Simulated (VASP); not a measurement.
# LiCl (Fm-3m) in VASP: notebook

The runs below take LiCl through G0W0 quasiparticle levels, with PBE.

Everything below comes from runs of VASP 6.6.1. Logs are shortened: lines on timing, memory, paths and dates and some standing lists are left out, and cuts for length are marked.

### 1 The cell of the first run

The structure is cubic, space group Fm-3m (No. 225). The conventional cell has a = 5.112 Å, b = 5.112 Å, c = 5.112 Å, α = 90.00°, β = 90.00°, γ = 90.00°. Li (site symmetry m-3m) has 6 Cl at 2.56 Å within 3.4 Å. Within 3.4 Å of Cl (site symmetry m-3m) lie 6 Li at 2.56 Å.

### 2 G0W0 quasiparticle levels, PBE

Input file POSCAR:

```
LiCl
1.0
    0.0000000000      2.5560369887      2.5560369887
    2.5560369887      0.0000000000      2.5560369887
    2.5560369887      2.5560369887      0.0000000000
Li Cl
1 1
Direct
    0.0000000000      0.0000000000      0.0000000000
    0.5000000000      0.5000000000      0.5000000000
```

Input file INCAR.step1:

```
SYSTEM = LiCl
ALGO = Normal ; EDIFF = 1E-8
ENCUT = 500 ; GGA = PE
ISMEAR = 0 ; LASPH = .True.
LCHARG = .False. ; LREAL = .False.
LWAVE = .True. ; NELM = 80
PREC = Accurate ; SIGMA = 0.01
```

Input file INCAR.step2:

```
SYSTEM = LiCl
ALGO = Exact ; EDIFF = 1E-8
ENCUT = 500 ; GGA = PE
ISMEAR = 0 ; ISTART = 1
LASPH = .True. ; LCHARG = .False.
LOPTICS = .True. ; LREAL = .False.
LWAVE = .True. ; NBANDS = 143
NELM = 1 ; PREC = Accurate
SIGMA = 0.01
```

Input file INCAR.step3:

```
SYSTEM = LiCl
ALGO = EVGW0 ; EDIFF = 1E-8
ENCUT = 500 ; ENCUTGW = 150.0
GGA = PE ; ISMEAR = 0
ISTART = 1 ; LASPH = .True.
LCHARG = .False. ; LREAL = .False.
LWAVE = .False. ; NBANDS = 143
NBANDSGW = 12 ; NELMGW = 1
NOMEGA = 48 ; PREC = Accurate
PRECFOCK = Fast ; SIGMA = 0.01
```

Input file KPOINTS:

```
k-points
0
Gamma
  6 6 6
  0 0 0
```

Potentials or basis: VASP PAW PBE potentials, release 64 (Li_GW, Cl_GW).

Launch:

```sh
cat potpaw_PBE.64/Li_GW/POTCAR potpaw_PBE.64/Cl_GW/POTCAR > POTCAR
cp INCAR.step1 INCAR
mpirun -np 1 vasp_std > vasp.out
cp INCAR.step2 INCAR
mpirun -np 1 vasp_std > vasp.out
cp INCAR.step3 INCAR
mpirun -np 1 vasp_std > vasp.out
```

OUTCAR:

```text
SYSTEM = LiCl
   EDIFF = 1E-8
   ENCUT = 500
   ENCUTGW = 150.0
   GGA = PE
   ISMEAR = 0
   ISTART = 1
   LASPH = .True.
   LREAL = .False.
   NELMGW = 1
   PREC = Accurate
   PRECFOCK = Fast

 ion  position               nearest neighbor table
   1  0.000  0.000  0.000-   2 2.56   2 2.56   2 2.56   2 2.56   2 2.56   2 2.56
   2  0.500  0.500  0.500-   1 2.56   1 2.56   1 2.56   1 2.56   1 2.56   1 2.56

  LATTYP: Found a face centered cubic cell.
 ALAT       =     5.1120739774

  Lattice vectors:

 A1 = (   0.0000000000,   2.5560369887,   2.5560369887)
 A2 = (   2.5560369887,   0.0000000000,   2.5560369887)
 A3 = (   2.5560369887,   2.5560369887,   0.0000000000)

Analysis of symmetry for initial positions (statically):
=====================================================================
 Subroutine PRICEL returns:
 Original cell was already a primitive cell.

 Routine SETGRP: Setting up the symmetry group for a
 face centered cubic supercell.

 Subroutine GETGRP returns: Found 48 space group operations
 (whereof 48 operations were pure point group operations)
 out of a pool of 48 trial point group operations.

The static configuration has the point symmetry O_h .

Analysis of symmetry for dynamics (positions and initial velocities):
=====================================================================
 Subroutine PRICEL returns:
 Original cell was already a primitive cell.

 Routine SETGRP: Setting up the symmetry group for a
 face centered cubic supercell.

 Subroutine GETGRP returns: Found 48 space group operations
 (whereof 48 operations were pure point group operations)
 out of a pool of 48 trial point group operations.

The dynamic configuration has the point symmetry O_h .

 Subroutine INISYM returns: Found 48 space group operations
 (whereof 48 operations are pure point group operations),
 and found     1 'primitive' translations

----------------------------------------------------------------------------------------

                                     Primitive cell

  volume of cell :      33.3988

[... 78 lines left out ...]
   NELM   =     60;   NELMIN=  2; NELMDL=  0     # of ELM steps
   EDIFF  = 0.1E-07   stopping-criterion for ELM
   LREAL  =      F    real-space projection
   EDIFFG = 0.1E-06   stopping-criterion for IOM
   NSW    =      0    number of steps for IOM
   IBRION =     -1    ionic relax: 0-MD 1-quasi-New 2-CG
   NFREE  =      0    steps in history (QN), initial steepest desc. (CG)
   ISIF   =      0    stress and relaxation
   ISYM   =      3    0-nonsym 1-usesym 2-fastsym
   POTIM  = 0.5000    time-step for ionic-motion
   TEBEG  =    0.0;   TEEND  =   0.0 temperature during run
   PSTRESS=    0.0 pullay stress
   NELECT =       8.0000    total number of electrons
   NUPDOWN=      -1.0000    fix difference up-down
   EMIN   =  10.00;   EMAX   =-10.00  energy-range for DOS
   EFERMI =   0.00;   METHOD = LEGACY
   ISMEAR =     0;   SIGMA  =   0.01  broadening in eV -4-tet -1-fermi 0-gaus
   EFERMI_NEDOS =   21; number of points for ismear=-14 and -15
   IALGO  =     38    algorithm
   IMIX   =      4    mixing-type and parameters
     AMIX     =   0.40;   BMIX     =  1.00
     AMIX_MAG =   1.60;   BMIX_MAG =  1.00
  volume/ion in A,a.u.               =      16.70       112.69
  Fermi-wavevector in a.u.,A,eV,Ry     =   1.016704  1.921291 14.064155  1.033686
  Thomas-Fermi vector in A             =   2.150062
   LORBIT       =      0    0 simple, 1 ext, 2 COOP (PROOUT), +10 PAW based schemes
   GGA     = PE    functional components
   LHFCALC =     T    Hartree Fock is set to
   PRECFOCK=fast      Normal, Fast or Accurate (Low or Medium for compatibility)
   ENCUT4O =  -1.0   cutoff for four orbital integrals eV
   NKREDX  =     1    reduce k-point grid by
   NKREDY  =     1    reduce k-point grid by
   NKREDZ  =     1    reduce k-point grid by
   AEXX    =    1.0000 exact exchange contribution
   HFSCREEN=    0.0000 screening length (either q_TF or 0.3 A-1)
   HFSCREENC=   0.0000 screening length for correlation (either q_TF or 0.3 A-1)
   ENCUTFOCK=  -1.0 apply spherical cutoff to Coloumb kernel
   IVDW    =     0    specifies the selected vdW correction
   LEPSILON=     F    determine dielectric tensor
   LRPA    =     F    only Hartree local field effects (RPA)
   LRPAFORCE           =     F    calculate RPA forces
   ENCUTGW             = 150.0    cutoff for response function in eV
   ENCUTGWSOFT         = 120.0    soft cutoff for Coulomb kernel in GW response function in eV
   ENCUTLF             =  -1.0    cutoff for local field effects
   NELMGW              =     1    number of iterations in solving QP/BSE equation
   NELMHF              =     1    number of iterations in the inner HF iteration
   NKREDLFX            =     1    NKREDLFY  =   1   NKREDLFZ  =   1
 non-spin polarized calculation
 Gauss-broadening in eV      SIGMA  =   0.01
  energy-cutoff  :      500.00
  volume of cell :       33.40
 maximum number of plane-waves:       869
 NGX is ok and might be reduce to    28
  NGX = 16; NGY = 16; NGZ = 16
   NGX = 13   NGY = 13   NGZ = 13
 maximum number of plane-waves:       150

 QP shifts <psi_nk| G(iteration)W_0 |psi_nk>: iteration 1
 for sc-GW calculations column KS-energies equals QP-energies in previous step
 and V_xc(KS)=  KS-energies - (<T + V_ion + V_H > + <T+V_H+V_ion>^1  + <V_x>^1)

 k-point   1 :       0.0000    0.0000    0.0000
  band No.  KS-energies  QP-energies   sigma(KS)   V_xc(KS)     V^pw_x(r,r')   Z            occupation Imag(sigma)

      1     -14.3304     -15.8662     -16.7093     -14.7361     -24.1366       0.7783       2.0000       1.6165
      2      -0.8845      -2.6376     -16.9610     -14.7574     -18.9240       0.7956       2.0000       0.0785
      3      -0.8845      -2.6376     -16.9610     -14.7574     -18.9240       0.7956       2.0000       0.0785
      4      -0.8845      -2.6376     -16.9610     -14.7574     -18.9240       0.7956       2.0000       0.0785
      5       5.4950       6.3011      -7.6487      -8.6107      -4.1704       0.8380       0.0000      -0.0656
      6      10.9119      12.1117      -8.1409      -9.5904      -4.2888       0.8278       0.0000      -0.0849
      7      10.9119      12.1117      -8.1409      -9.5904      -4.2888       0.8278       0.0000      -0.0849
      8      10.9119      12.1117      -8.1409      -9.5904      -4.2888       0.8278       0.0000      -0.0849
      9      13.4714      14.9727      -9.2425     -11.1128      -4.9027       0.8027       0.0000      -0.1228
     10      13.4714      14.9727      -9.2425     -11.1128      -4.9027       0.8027       0.0000      -0.1228
     11      13.7074      14.8084      -5.8982      -7.2871      -1.4347       0.7927       0.0000      -0.1588
     12      13.7074      14.8084      -5.8982      -7.2871      -1.4347       0.7927       0.0000      -0.1588
[... 228 lines left out ...]
      1     -13.4962     -14.7457     -17.2075     -15.5184     -24.6054       0.7397       2.0000       1.3711
      2      -3.4566      -5.5133     -15.0327     -12.4011     -17.4512       0.7815       2.0000       0.0986
      3      -2.5677      -4.5322     -15.6051     -13.1111     -17.8463       0.7877       2.0000       0.0881
      4      -1.9755      -3.8805     -16.1093     -13.6970     -18.2526       0.7897       2.0000       0.0834
      5       7.8131       8.9170      -7.4077      -8.7326      -3.8472       0.8332       0.0000      -0.0735
      6       8.4705       9.4558      -8.0416      -9.2250      -4.4692       0.8326       0.0000      -0.0729
      7      10.4326      11.7107      -7.4822      -9.0412      -3.5132       0.8198       0.0000      -0.0964
      8      10.5654      11.7587      -8.9527     -10.4273      -4.8816       0.8092       0.0000      -0.0970
      9      14.0952      15.2882      -7.2430      -8.7642      -2.6843       0.7842       0.0000      -0.1678
     10      16.1583      17.5025      -8.4908     -10.2162      -3.6116       0.7791       0.0000      -0.2365
     11      17.1477      18.9030     -10.6758     -12.9425      -5.4375       0.7744       0.0000      -0.2528
     12      17.8209      19.2188      -9.7705     -11.5737      -4.4287       0.7752       0.0000      -0.4148
```

OUTCAR.step1:

```text
SYSTEM = LiCl
   EDIFF = 1E-8
   ENCUT = 500
   GGA = PE
   ISMEAR = 0
   LASPH = .True.
   LREAL = .False.
[... 386 lines left out ...]
      0.00000      0.00000      0.00000        -0.000000     -0.000000     -0.000000
      2.55604      2.55604      2.55604         0.000000      0.000000      0.000000
 -----------------------------------------------------------------------------------
    total drift:                                0.000000      0.000000      0.000000

  FREE ENERGIE OF THE ION-ELECTRON SYSTEM (eV)
  ---------------------------------------------------
  free  energy   TOTEN  =        -7.3719499012 eV

  energy  without entropy=       -7.3719499012  energy(sigma->0) =       -7.37194990
```

Wall time 6.3 min (1 thread of Intel Xeon Platinum 8559C (Emerald Rapids), shared host); peak memory 0.71 GiB.

What came out:

```yaml
Band_gap_on_the_k_mesh_mean-field_level: 6.38 eV, direct
Quasiparticle_gap: 8.94 eV
Least_direct_quasiparticle_gap: 8.94 eV
```

Caveat: bands, screening cutoff and mesh are small and nothing is extrapolated, so the quasiparticle values aren't converged. A k mesh can miss the band edges.

### 3 G0W0 quasiparticle levels, PBE

POSCAR is that of step 2.

Input file INCAR.step1:

```
SYSTEM = LiCl
PREC = Accurate ; ENCUT = 500
EDIFF = 1E-8 ; ISMEAR = 0
SIGMA = 0.01 ; LREAL = .False.
LASPH = .True. ; NELM = 60
ALGO = Normal ; LWAVE = .True.
LCHARG = .False. ; GGA = PE
```

Input file INCAR.step2:

```
SYSTEM = LiCl
PREC = Accurate ; ENCUT = 500
EDIFF = 1E-8 ; ISMEAR = 0
SIGMA = 0.01 ; LREAL = .False.
LASPH = .True. ; NELM = 1
ALGO = Exact ; LWAVE = .True.
LCHARG = .False. ; GGA = PE
NBANDS = 48 ; LOPTICS = .True.
ISTART = 1
```

Input file INCAR.step3:

```
SYSTEM = LiCl
PREC = Accurate ; ENCUT = 500
EDIFF = 1E-8 ; ISMEAR = 0
SIGMA = 0.01 ; LREAL = .False.
LASPH = .True. ; ALGO = EVGW0
LWAVE = .False. ; LCHARG = .False.
GGA = PE ; NELMGW = 1
NBANDS = 48 ; ENCUTGW = 150.0
NOMEGA = 48 ; PRECFOCK = Fast
ISTART = 1 ; NBANDSGW = 12
```

Input file KPOINTS:

```
Automatic mesh
0
Gamma
  6 6 6
  0 0 0
```

Potentials or basis: VASP PAW PBE potentials, release 64 (Li_GW, Cl_GW).

Launch:

```sh
cat potpaw_PBE.64/Li_GW/POTCAR potpaw_PBE.64/Cl_GW/POTCAR > POTCAR
cp INCAR.step1 INCAR
mpirun -np 1 vasp_std > vasp.out
cp INCAR.step2 INCAR
mpirun -np 1 vasp_std > vasp.out
cp INCAR.step3 INCAR
mpirun -np 1 vasp_std > vasp.out
```

OUTCAR:

```text
SYSTEM = LiCl
   PREC = Accurate
   ENCUT = 500
   EDIFF = 1E-8
   ISMEAR = 0
   LREAL = .False.
   LASPH = .True.
   GGA = PE
   NELMGW = 1
   ENCUTGW = 150.0
   PRECFOCK = Fast
   ISTART = 1

 ion  position               nearest neighbor table
   1  0.000  0.000  0.000-   2 2.56   2 2.56   2 2.56   2 2.56   2 2.56   2 2.56
   2  0.500  0.500  0.500-   1 2.56   1 2.56   1 2.56   1 2.56   1 2.56   1 2.56

  LATTYP: Found a face centered cubic cell.
 ALAT       =     5.1120739774

  Lattice vectors:

 A1 = (   0.0000000000,   2.5560369887,   2.5560369887)
 A2 = (   2.5560369887,   0.0000000000,   2.5560369887)
 A3 = (   2.5560369887,   2.5560369887,   0.0000000000)

Analysis of symmetry for initial positions (statically):
=====================================================================
 Subroutine PRICEL returns:
 Original cell was already a primitive cell.
[... 157 lines left out ...]
   NELMHF              =     1    number of iterations in the inner HF iteration
   NKREDLFX            =     1    NKREDLFY  =   1   NKREDLFZ  =   1
 non-spin polarized calculation
 Gauss-broadening in eV      SIGMA  =   0.01
  energy-cutoff  :      500.00
  volume of cell :       33.40
 maximum number of plane-waves:       869
 NGX is ok and might be reduce to    28
  NGX = 16; NGY = 16; NGZ = 16
   NGX = 13   NGY = 13   NGZ = 13
 maximum number of plane-waves:       150

 QP shifts <psi_nk| G(iteration)W_0 |psi_nk>: iteration 1
 for sc-GW calculations column KS-energies equals QP-energies in previous step
 and V_xc(KS)=  KS-energies - (<T + V_ion + V_H > + <T+V_H+V_ion>^1  + <V_x>^1)

 k-point   1 :       0.0000    0.0000    0.0000
  band No.  KS-energies  QP-energies   sigma(KS)   V_xc(KS)     V^pw_x(r,r')   Z            occupation Imag(sigma)

      1     -14.3304     -15.6112     -16.3818     -14.7361     -24.1366       0.7783       2.0000       1.6279
      2      -0.8845      -2.3378     -16.5804     -14.7574     -18.9240       0.7972       2.0000       0.0692
      3      -0.8845      -2.3378     -16.5804     -14.7574     -18.9240       0.7972       2.0000       0.0692
      4      -0.8845      -2.3378     -16.5804     -14.7574     -18.9240       0.7972       2.0000       0.0692
      5       5.4950       6.4436      -7.4795      -8.6107      -4.1704       0.8386       0.0000      -0.0699
      6      10.9119      12.3679      -7.8348      -9.5904      -4.2888       0.8293       0.0000      -0.0897
      7      10.9119      12.3679      -7.8348      -9.5904      -4.2888       0.8293       0.0000      -0.0897
      8      10.9119      12.3679      -7.8348      -9.5904      -4.2888       0.8293       0.0000      -0.0897
      9      13.4714      15.2993      -8.8420     -11.1128      -4.9027       0.8049       0.0000      -0.1314
     10      13.4714      15.2993      -8.8420     -11.1128      -4.9027       0.8049       0.0000      -0.1314
     11      13.7074      14.9300      -5.7460      -7.2871      -1.4347       0.7933       0.0000      -0.1625
     12      13.7074      14.9300      -5.7460      -7.2871      -1.4347       0.7933       0.0000      -0.1625
[... 228 lines left out ...]
      1     -13.4962     -14.4907     -16.8621     -15.5184     -24.6054       0.7401       2.0000       1.3784
      2      -3.4566      -5.2800     -14.7312     -12.4011     -17.4512       0.7825       2.0000       0.0995
      3      -2.5677      -4.2781     -15.2795     -13.1111     -17.8463       0.7888       2.0000       0.0857
      4      -1.9755      -3.6103     -15.7635     -13.6970     -18.2526       0.7911       2.0000       0.0788
      5       7.8131       9.1009      -7.1888      -8.7326      -3.8472       0.8342       0.0000      -0.0776
      6       8.4705       9.6672      -7.7896      -9.2250      -4.4692       0.8337       0.0000      -0.0781
      7      10.4326      11.9032      -7.2496      -9.0412      -3.5132       0.8208       0.0000      -0.1029
      8      10.5654      11.9837      -8.6770     -10.4273      -4.8816       0.8103       0.0000      -0.1086
      9      14.0952      15.4589      -7.0275      -8.7642      -2.6843       0.7852       0.0000      -0.1750
     10      16.1583      17.7752      -8.1457     -10.2162      -3.6116       0.7809       0.0000      -0.2446
     11      17.1477      19.3334     -10.1302     -12.9425      -5.4375       0.7772       0.0000      -0.2651
     12      17.8209      19.5650      -9.3301     -11.5737      -4.4287       0.7773       0.0000      -0.4246
```

OUTCAR.step2:

```text
SYSTEM = LiCl
   PREC = Accurate
   ENCUT = 500
   EDIFF = 1E-8
[... 850 lines left out ...]
  --------------------------------------------------------------------------------------------------------------
     0.00000     3.24954     3.24954     3.24954    -0.00000    -0.00000    -0.00000
     0.95412     3.27138     3.27138     3.27138    -0.00000    -0.00000    -0.00000
     1.90825     3.34076     3.34076     3.34076    -0.00000    -0.00000    -0.00000
     2.86237     3.46849     3.46849     3.46849    -0.00000    -0.00000    -0.00000
     3.81650     3.67923     3.67923     3.67923    -0.00000    -0.00000    -0.00000
     4.77062     4.03003     4.03003     4.03003    -0.00000    -0.00000    -0.00000
[... 92 lines left out ...]
    93.50415     0.96603     0.96603     0.96603     0.00000     0.00000     0.00000
    94.45827     0.96676     0.96676     0.96676     0.00000     0.00000     0.00000
```

Wall time 9.8 min (1 thread of AMD EPYC 7R13, shared host); peak memory 0.36 GiB.

Results:

```yaml
Band_gap_on_the_k_mesh_mean-field_level: 6.38 eV, direct
Quasiparticle_gap: 8.78 eV
Least_direct_quasiparticle_gap: 8.78 eV
```

Caveat: bands, screening cutoff and mesh are small and nothing is extrapolated, so the quasiparticle values aren't converged.
